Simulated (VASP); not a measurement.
# Ni (Fm-3m) in VASP: notebook

The runs below take Ni through single point, with PBEsol.

All numbers are computed with VASP 6.6.1; they aren't measurements. Logs are shortened: lines on timing, memory, paths and dates and some standing lists are left out, and cuts for length are marked.

## (1) The cell of the first run

The structure is cubic, space group Fm-3m (No. 225). Conventional cell: a = 3.536 Å, b = 3.536 Å, c = 3.536 Å, α = 90.00°, β = 90.00°, γ = 90.00°. Within 3.3 Å of Ni (site symmetry m-3m) lie 12 Ni at 2.50 Å.

## (2) Single point, PBEsol

Contents of INCAR:

```
SYSTEM = Ni
  PREC = Accurate
  ENCUT = 520
  EDIFF = 1E-6
  ISMEAR = -1
  SIGMA = 0.1
  LREAL = .FALSE.
  LASPH = .TRUE.
  NELM = 100
  ALGO = Normal
  ISIF = 2
  LWAVE = .FALSE.
  LCHARG = .FALSE.
  GGA = PS
  NBANDS = 17
```

Contents of KPOINTS:

```
regular mesh
0
G
  7 14 14
  0 0 0
```

Contents of POSCAR:

```
Ni
1.0
    0.0000000000      3.5359000000      3.5359000000
    1.7679500000      0.0000000000      1.7679500000
    1.7679500000      1.7679500000      0.0000000000
Ni
2
Direct
    0.0000000000      0.0000000000      0.0000000000
    0.5000000000      0.0000000000      0.0000000000
```

Potentials or basis: VASP PAW PBE potentials, release 64 (Ni).

On the command line:

```sh
> cat potpaw_PBE.64/Ni/POTCAR > POTCAR
> mpirun -np 1 vasp_std > vasp.out
```

OUTCAR:

```text
SYSTEM = Ni
   PREC = Accurate
   ENCUT = 520
   EDIFF = 1E-6
   ISMEAR = -1
   LREAL = .FALSE.
   LASPH = .TRUE.
   NELM = 100
   ISIF = 2
   GGA = PS

 ion  position               nearest neighbor table
   1  0.000  0.000  0.000-   2 2.50   2 2.50   2 2.50   2 2.50   2 2.50   2 2.50
   2  0.500  0.000  0.000-   1 2.50   1 2.50   1 2.50   1 2.50   1 2.50   1 2.50

  LATTYP: Found a trigonal (rhomboedric) cell.
 ALAT       =     4.3305753908
 COS(alpha) =     0.8333333333

  Lattice vectors:

 A1 = (   1.7679500000,  -1.7679500000,  -3.5359000000)
 A2 = (   3.5359000000,  -1.7679500000,  -1.7679500000)
 A3 = (   1.7679500000,  -3.5359000000,  -1.7679500000)

Analysis of symmetry for initial positions (statically):
=====================================================================
 Subroutine PRICEL returns following result:

  LATTYP: Found a face centered cubic cell.
 ALAT       =     3.5359000000

  Lattice vectors:

 A1 = (   0.0000000000,   1.7679500000,   1.7679500000)
 A2 = (   1.7679500000,   0.0000000000,   1.7679500000)
 A3 = (   1.7679500000,   1.7679500000,   0.0000000000)

   2 primitive cells build up your supercell.

 Routine SETGRP: Setting up the symmetry group for a
 trigonal (rhombohedral) supercell.

 Subroutine GETGRP returns: Found 12 space group operations
 (whereof 12 operations were pure point group operations)
 out of a pool of 12 trial point group operations.

The static configuration has the point symmetry D_3d.

Analysis of symmetry for dynamics (positions and initial velocities):
=====================================================================
 Subroutine PRICEL returns following result:

  LATTYP: Found a face centered cubic cell.
 ALAT       =     3.5359000000

  Lattice vectors:

 A1 = (   0.0000000000,   1.7679500000,   1.7679500000)
 A2 = (   1.7679500000,   0.0000000000,   1.7679500000)
 A3 = (   1.7679500000,   1.7679500000,   0.0000000000)

   2 primitive cells build up your supercell.

 Routine SETGRP: Setting up the symmetry group for a
 trigonal (rhombohedral) supercell.

 Subroutine GETGRP returns: Found 12 space group operations
 (whereof 12 operations were pure point group operations)
 out of a pool of 12 trial point group operations.

The dynamic configuration has the point symmetry D_3d.

 Subroutine INISYM returns: Found 12 space group operations
 (whereof 12 operations are pure point group operations),
 and found     2 'primitive' translations

----------------------------------------------------------------------------------------

                                     Primitive cell

  volume of cell :      11.0520

  direct lattice vectors                    reciprocal lattice vectors
     0.000000000  1.767950000  1.767950000    -0.282813428  0.282813428  0.282813428
     1.767950000  0.000000000  1.767950000     0.282813428 -0.282813428  0.282813428
     1.767950000  1.767950000  0.000000000     0.282813428  0.282813428 -0.282813428

  length of vectors
     2.500258868  2.500258868  2.500258868     0.489847226  0.489847226  0.489847226

  position of ions in fractional coordinates (direct lattice)
     0.000000000  0.000000000  0.000000000

  ion indices of the primitive-cell ions
   primitive index   ion index
                 1           1

----------------------------------------------------------------------------------------

 KPOINTS: regular mesh

Automatic generation of k-mesh.
 Grid dimensions read from file:
 generate k-points for:    7   14   14

 Generating k-lattice:

  Cartesian coordinates                     Fractional coordinates (reciprocal lattice)
    -0.020200959  0.020200959  0.020200959     0.142857143  0.000000000  0.000000000
     0.020200959 -0.020200959  0.020200959     0.000000000  0.071428571  0.000000000
     0.020200959  0.020200959 -0.020200959     0.000000000  0.000000000  0.071428571

  Length of vectors
     0.034989088  0.034989088  0.034989088

  Shift w.r.t. Gamma in fractional coordinates (k-lattice)
     0.000000000  0.000000000  0.000000000

 -----------------------------------------------------------------------------
|                                                                             |
|           W    W    AA    RRRRR   N    N  II  N    N   GGGG   !!!           |
|           W    W   A  A   R    R  NN   N  II  NN   N  G    G  !!!           |
|           W    W  A    A  R    R  N N  N  II  N N  N  G       !!!           |
|           W WW W  AAAAAA  RRRRR   N  N N  II  N  N N  G  GGG   !            |
|           WW  WW  A    A  R   R   N   NN  II  N   NN  G    G                |
|           W    W  A    A  R    R  N    N  II  N    N   GGGG   !!!           |
|                                                                             |
|     Your reciprocal lattice and k-lattice belong to different lattice       |
|     classes:                                                                |
|                                                                             |
|        The reciprocal lattice is rhombohedral (trigonal),                   |
|        whereas your k-lattice is body-centered cubic.                       |
|                                                                             |
|     Results are often still useful ...                                      |
|                                                                             |
 -----------------------------------------------------------------------------

 Subroutine IBZKPT returns following result:
 ===========================================

 Found    144 irreducible k-points:

 Following reciprocal coordinates:
            Coordinates               Weight
  0.000000  0.000000  0.000000      1.000000
  0.142857  0.000000  0.000000      2.000000
  0.285714  0.000000  0.000000      2.000000
  0.428571  0.000000  0.000000      2.000000
  0.000000  0.071429  0.000000      6.000000
  0.142857  0.071429  0.000000      6.000000
[... 16 lines left out ...]
 -0.428571  0.214286  0.000000      6.000000
 -0.285714  0.214286  0.000000      6.000000
 [... further k-points ...]
   k-points           NKPTS =    144   k-points in BZ     NKDIM =    144   number of bands    NBANDS=     17
   number of dos      NEDOS =    301   number of ions     NIONS =      2
   total plane-waves  NPLWV =  16000
   dimension x,y,z NGX =    40 NGY =   20 NGZ =   20
   dimension x,y,z NGXF=    80 NGYF=   40 NGZF=   40
   ions per type =               2
   NGX,Y,Z   is equivalent  to a cutoff of  13.30, 13.30, 13.30 a.u.
   NGXF,Y,Z  is equivalent  to a cutoff of  26.60, 26.60, 26.60 a.u.
 SYSTEM =  Ni
   PREC   = accura    normal or accurate (medium, high low for compatibility)
   ISTART =      0    job   : 0-new  1-cont  2-samecut
   ICHARG =      2    charge: 1-file 2-atom 10-const
   ISPIN  =      1    spin polarized calculation?
   LNONCOLLINEAR =      F non collinear calculations
   LSORBIT =      F    spin-orbit coupling
   LASPH  =      T    aspherical Exc in radial PAW
   ENCUT  =  520.0 eV  38.22 Ry    6.18 a.u.   9.30  4.65  4.65*2*pi/ulx,y,z
   NELM   =    100;   NELMIN=  2; NELMDL= -5     # of ELM steps
   EDIFF  = 0.1E-05   stopping-criterion for ELM
   LREAL  =      F    real-space projection
   EDIFFG = 0.1E-04   stopping-criterion for IOM
   NSW    =      0    number of steps for IOM
   IBRION =     -1    ionic relax: 0-MD 1-quasi-New 2-CG
   NFREE  =      0    steps in history (QN), initial steepest desc. (CG)
   ISIF   =      2    stress and relaxation
   ISYM   =      2    0-nonsym 1-usesym 2-fastsym
   POTIM  = 0.5000    time-step for ionic-motion
   TEBEG  =    0.0;   TEEND  =   0.0 temperature during run
   PSTRESS=    0.0 pullay stress
   NELECT =      20.0000    total number of electrons
   NUPDOWN=      -1.0000    fix difference up-down
   EMIN   =  10.00;   EMAX   =-10.00  energy-range for DOS
   EFERMI =   0.00;   METHOD = LEGACY
   ISMEAR =    -1;   SIGMA  =   0.10  broadening in eV -4-tet -1-fermi 0-gaus
   EFERMI_NEDOS =   21; number of points for ismear=-14 and -15
   IALGO  =     38    algorithm
   IMIX   =      4    mixing-type and parameters
     AMIX     =   0.40;   BMIX     =  1.00
     AMIX_MAG =   1.60;   BMIX_MAG =  1.00
  volume/ion in A,a.u.               =      11.05        74.58
  Fermi-wavevector in a.u.,A,eV,Ry     =   1.583415  2.992221 34.112584  2.507204
  Thomas-Fermi vector in A             =   2.683189
   LORBIT       =      0    0 simple, 1 ext, 2 COOP (PROOUT), +10 PAW based schemes
   GGA     = PS    functional components
   LHFCALC =     F    Hartree Fock is set to
   AEXX    =    0.0000 exact exchange contribution
   IVDW    =     0    specifies the selected vdW correction
   LEPSILON=     F    determine dielectric tensor
   LRPA    =     F    only Hartree local field effects (RPA)
 non-spin polarized calculation
  energy-cutoff  :      520.00
  volume of cell :       22.10
 maximum number of plane-waves:       609
 NGX is ok and might be reduce to    40
   NGX = 19   NGY =  9   NGZ =  9

 number of electron      20.0000019 magnetization

 Free energy of the ion-electron system (eV)
  ---------------------------------------------------
  ext. energy  EPLUGINS =         0.00000000
  ---------------------------------------------------
  free energy    TOTEN  =       -12.21088135 eV

  energy without entropy =      -12.03001029  energy(sigma->0) =      -12.12044582

 E-fermi :   8.7951     XC(G=0): -13.3416

 val. band max:        8.7850650408   @ k =  -0.1429   0.2857   0.0000
 cond. band min:       8.7955124545   @ k =   0.1429   0.5000   0.2143
 fundamental gap:      0.0104474136
 Fermi energy:         8.7950743557

 k-point     1 :       0.0000    0.0000    0.0000
  band No.  band energies     occupation
      1       0.0113      2.00000
      2       4.4261      2.00000
      3       6.9221      2.00000
      4       6.9221      2.00000
      5       6.9600      2.00000
      6       6.9600      2.00000
[... 9 lines left out ...]
     16      33.3531      0.00000
     17      33.3531      0.00000

 k-point     2 :       0.1429    0.0000    0.0000
  band No.  band energies     occupation
      1       0.2085      2.00000
      2       4.3039      2.00000
      3       6.9069      2.00000
      4       6.9528      2.00000
      5       6.9528      2.00000
      6       7.0040      2.00000
[... 9 lines left out ...]
     16      33.4034      0.00000
     17      33.4034      0.00000
[... 421 lines left out ...]
 k-point    24 :      -0.2857    0.2143    0.0000
  band No.  band energies     occupation
      1       3.0189      2.00000
      2       3.9057      2.00000
      3       5.9297      2.00000
      4       6.3761      2.00000
      5       7.0338      2.00000
      6       7.0414      2.00000
[... 9 lines left out ...]
     16      27.5002      0.00000
     17      27.5804      0.00000

 [... further k-points ...]
[... 5 lines left out ...]
  --------------------------------------------------------------------------------------
  -------------------------------------------------------------------------------------
  Total       -1.7586231     -1.7586231     -1.7586231      0.0000216     -0.0000216      0.0000216
  in kB     -127.4715956   -127.4715956   -127.4715956      0.0015646     -0.0015646      0.0015646
  external PRESSURE =    -127.4715956 kB  Pullay stress =       0.0000000 kB

 VOLUME and BASIS-vectors are now :
 -----------------------------------------------------------------------------
  energy-cutoff  :      520.00
  volume of cell :       22.10
      direct lattice vectors                 reciprocal lattice vectors
     0.000000000  3.535900000  3.535900000    -0.141406714  0.141406714  0.141406714
     1.767950000  0.000000000  1.767950000     0.282813428 -0.282813428  0.282813428
     1.767950000  1.767950000  0.000000000     0.282813428  0.282813428 -0.282813428

 POSITION                                       TOTAL-FORCE (eV/Angst)
 -----------------------------------------------------------------------------------
      0.00000      0.00000      0.00000         0.000000      0.000000      0.000000
      0.00000      1.76795      1.76795        -0.000000     -0.000000     -0.000000
 -----------------------------------------------------------------------------------
    total drift:                               -0.000000     -0.000000     -0.000000

  FREE ENERGIE OF THE ION-ELECTRON SYSTEM (eV)
  ---------------------------------------------------
  free  energy   TOTEN  =       -12.2108813513 eV

  energy  without entropy=      -12.0300102899  energy(sigma->0) =      -12.12044582
```

Wall time 52 s (1 thread of Intel Xeon Platinum 8259CL at 2.50GHz (Skylake/Cascade Lake), shared host); peak memory 0.17 GiB.

Results:

| Property | Result |
| --- | --- |
| Free energy | -12.2109 eV |
| Pressure | -12.7 GPa |
| Band gap on the k mesh | zero (band 10 reaches 8.94 eV, above the bottom of band 11 at 8.17 eV) |

Levels at points of the mesh, in eV from the Fermi level:
```csv
k point,band 6,band 7,band 8,band 9,band 10,band 11,band 12,band 13,band 14,band 15
"(0.00, 0.00, 0.00)",-1.84,-1.84,-0.75,-0.75,-0.16,-0.03,-0.03,5.92,22.18,23.68
"(0.00, 0.50, 0.00)",-0.16,-0.04,-0.03,-0.03,0.14,0.14,2.55,5.92,9.36,14.81
```

Caveat: the PAW data sets were made with another functional, which shifts forces and pressure a little; the run has no spin polarisation. Spin polarisation is off, so any magnetic state and its effect on volume and gap are missing.

[end of part 1 of 2]
